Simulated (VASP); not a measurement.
Wanted: the native input for a VASP 6.6.1 run.

- Task: single point
- Functional: PBE
- Dispersion: D3(BJ)
- Potentials or basis: VASP PAW PBE potentials, release 64 (In_d, P)
- Cutoff: 400 eV
- k mesh: 9 × 9 × 1
- Occupations: gaussian, width 0.02 eV
- Spin: no spin polarisation
- Dipole correction: yes
- Further INCAR settings: ALGO = Normal; EDIFF = 1e-06; NBANDS = 16; NELMDL = -8

The structure of InP lies in POSCAR:

```
InP
1.0
    4.2100000000      0.0000000000      0.0000000000
   -2.1050000000      3.6459669499      0.0000000000
    0.0000000000      0.0000000000     28.0000000000
In P
1 1
Direct
    0.3333333333      0.6666666667      0.5178571429
    0.6666666667      0.3333333333      0.4821428571
```

These files were run (other wordings do the same):

INCAR

```
PREC = Accurate
ENCUT = 400
EDIFF = 1E-6
ISMEAR = 0
SIGMA = 0.02
LREAL = F
LASPH = T
NELM = 120
ALGO = Normal
ISIF = 2
LWAVE = F
LCHARG = F
LDIPOL = T
IDIPOL = 3
DIPOL = 0.5 0.5 0.500
GGA = PE
IVDW = 12
NBANDS = 16
GGA_COMPAT = F
NELMDL = -8
```

KPOINTS

```
regular mesh
0
Gamma
  9 9 1
```

Potentials or basis: VASP PAW PBE potentials, release 64 (In_d, P).

The run is started by

```console
$ cat potpaw_PBE.64/In_d/POTCAR potpaw_PBE.64/P/POTCAR > POTCAR
$ mpirun -np 1 vasp_std > vasp.out
```

It gave:

| Property | Result |
| --- | --- |
| Largest force | 1.496 eV/Å |
| Band gap on the k mesh | 0.90 eV (least direct gap 1.10 eV) |
| Dispersion energy per atom | -0.127 eV |

Caveat: spin-orbit coupling is left out, which moves the levels of the heavy elements.

Run time: 66 s on 1 thread of Intel Xeon 8481C, with other jobs on the host, peak memory 0.41 GiB.
